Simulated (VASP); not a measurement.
Wanted: the native input for a VASP 6.6.1 run.

```
Task                   : single point
Functional             : PBE
Dispersion             : D3(BJ)
Potentials or basis    : VASP PAW PBE potentials, release 64 (Te, Mo_sv)
Cutoff                 : 500 eV
k mesh                 : 12 × 12 × 4
Occupations            : gaussian, width 0.02 eV
Spin                   : no spin polarisation
Dipole correction      : no
Further INCAR settings : ALGO = Normal; EDIFF = 1e-06; NBANDS = 35
```

The structure of Te2Mo lies in POSCAR:

```
Te2Mo
1.0
    3.4966201935      0.0000000000      0.0000000000
   -1.7483100967      3.0281619149      0.0000000000
    0.0000000000      0.0000000000     13.6950694652
Te Mo
4 2
Direct
    0.3333333333      0.6666666667      0.6173171574
    0.6666666667      0.3333333333      0.1173171574
    0.3333333333      0.6666666667      0.8826828426
    0.6666666667      0.3333333333      0.3826828426
    0.3333333333      0.6666666667      0.2500000000
    0.6666666667      0.3333333333      0.7500000000
```

The input as run:

INCAR

```
PREC = Accurate ; ENCUT = 500
EDIFF = 1E-6 ; ISMEAR = 0
SIGMA = 0.02 ; LREAL = F
LASPH = T ; NELM = 120
ALGO = Normal ; ISIF = 2
LWAVE = F ; LCHARG = F
GGA = PE ; IVDW = 12
NBANDS = 35 ; GGA_COMPAT = F
```

KPOINTS

```
regular mesh
0
Gamma
  12 12 4
```

Potentials or basis: VASP PAW PBE potentials, release 64 (Te, Mo_sv).

Command:

```console
$ cat potpaw_PBE.64/Te/POTCAR potpaw_PBE.64/Mo_sv/POTCAR > POTCAR
$ mpirun -np 1 vasp_std > vasp.out
```

It gave:

```
Pressure                   : 0.0 GPa
Largest force              : 0.015 eV/Å
Band gap on the k mesh     : 0.64 eV (least direct gap 1.04 eV)
Dispersion energy per atom : -0.554 eV
```

Caveat: spin-orbit coupling is left out, which moves the levels of the heavy elements.

Wall time 8.3 min on 1 thread of Oxide Virtual Turin-like Processor, with other jobs on the host, peak memory 0.37 GiB.
